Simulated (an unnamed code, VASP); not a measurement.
**WS in VASP and in the unnamed code**

```
CELL_PARAMETERS angstrom
3.00807 0.00000 0.00000
0.00000 3.00807 0.00000
0.00000 0.00000 6.01614
ATOMIC_POSITIONS crystal
W 0.00000 0.00000 0.00000
W 0.00000 0.00000 0.50000
S 0.50000 0.50000 0.25000
S 0.50000 0.50000 0.75000
```

Alike in both runs: task single point; functional PBE; k mesh 14 × 14 × 7; occupations gaussian, width 0.1 eV; collinear spin.

|  | VASP | unnamed code |
| --- | --- | --- |
| version | VASP 6.6.1 | unnamed code |
| potentials or method | VASP PAW PBE potentials, release 64 (W_sv, S) | scalar-relativistic, plane waves, PAW |
| plane-wave cutoff (eV) | 500 | 420 |
| valence electrons in the cell | 40 | 40 |

|  | VASP | unnamed code | unnamed code less VASP |
| --- | --- | --- | --- |
| gap on the k mesh at the Fermi level (eV) | none | none | - |
| pressure (GPa) | 0.4 | 0.0 | -0.40 |
| net moment per atom (μB) | 0.00 | 0.00 | 0.000 |

A gap of «none» marks a metal or a gap that the smearing closes. The unnamed code's warnings: seeded moment not kept.

Spin-orbit coupling is off throughout.

Run times:

|  | VASP | unnamed code |
| --- | --- | --- |
| wall time | not given | 43 s |
| run on | 1 core | 1 thread |
| processor | Intel Xeon 8481C | Intel Xeon Platinum 8259CL (Skylake/Cascade Lake) |
| launch command | `mpirun -np 1 vasp_std > vasp.out` | `dft run input.yaml --threads 1 --pin off --max-ram 2560MiB --backend cpu --events-out ev --progress --plain --runs-dir out` |

Each time is that of a single run on a host shared with other jobs, which can slow it. A time includes anything else that the run computed. The unnamed code was a development build.
